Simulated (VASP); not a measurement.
**HgSe: single point with HSE06**

The system is HgSe.

```
CELL_PARAMETERS angstrom
0.00000 2.96896 2.96896
2.96896 0.00000 2.96896
2.96896 2.96896 0.00000
ATOMIC_POSITIONS crystal
Hg 0.00000 0.00000 0.00000
Se 0.25000 0.25000 0.25000
```

This cell differs from its parent crystal: strain -4.0%.

| Item | Value |
| --- | --- |
| Program | VASP 6.6.1 |
| Task | single point |
| Functional | HSE06 |
| Potentials or basis | VASP PAW PBE potentials, release 64 (Hg, Se) |
| Cutoff | 400 eV |
| k mesh | 6 × 6 × 6 |
| Occupations | fermi-dirac, width 0.02 eV |
| Spin | no spin polarisation |
| Dipole correction | no |
| Grid for exact exchange (PRECFOCK) | Normal |
| Further INCAR settings | ALGO = Normal; EDIFF = 1e-06; NBANDS = 16 |
| Share of exact exchange | 0.25 |
| Screening parameter | 0.2079 1/Å |

The pressure is 8.4 GPa. The band gap on the k mesh is zero (filled and empty bands touch).

Levels at points of the mesh, in eV from the Fermi level:
```tsv
k point	band 6	band 7	band 8	band 9	band 10	band 11	band 12	band 13
(0.00, 0.00, 0.00)	-7.77	-0.06	-0.02	-0.02	-0.02	6.30	6.30	6.30
(0.50, 0.00, 0.00)	-7.34	-6.49	-1.24	-1.24	1.96	7.15	7.15	8.19
(0.50, 0.50, 0.00)	-7.28	-5.92	-2.86	-2.86	3.55	3.69	9.82	11.51
```

Wall time 28 min on 1 thread of Intel(R) Xeon(R) Platinum 8488C (Sapphire Rapids) (shared host), peak memory 0.28 GiB.

Caveat: the cell differs from its parent crystal (strain -4.0%); the cell stands under pressure; the PAW data sets were made with another functional, which shifts forces and pressure a little; spin-orbit coupling is left out, which moves the levels of the heavy elements.
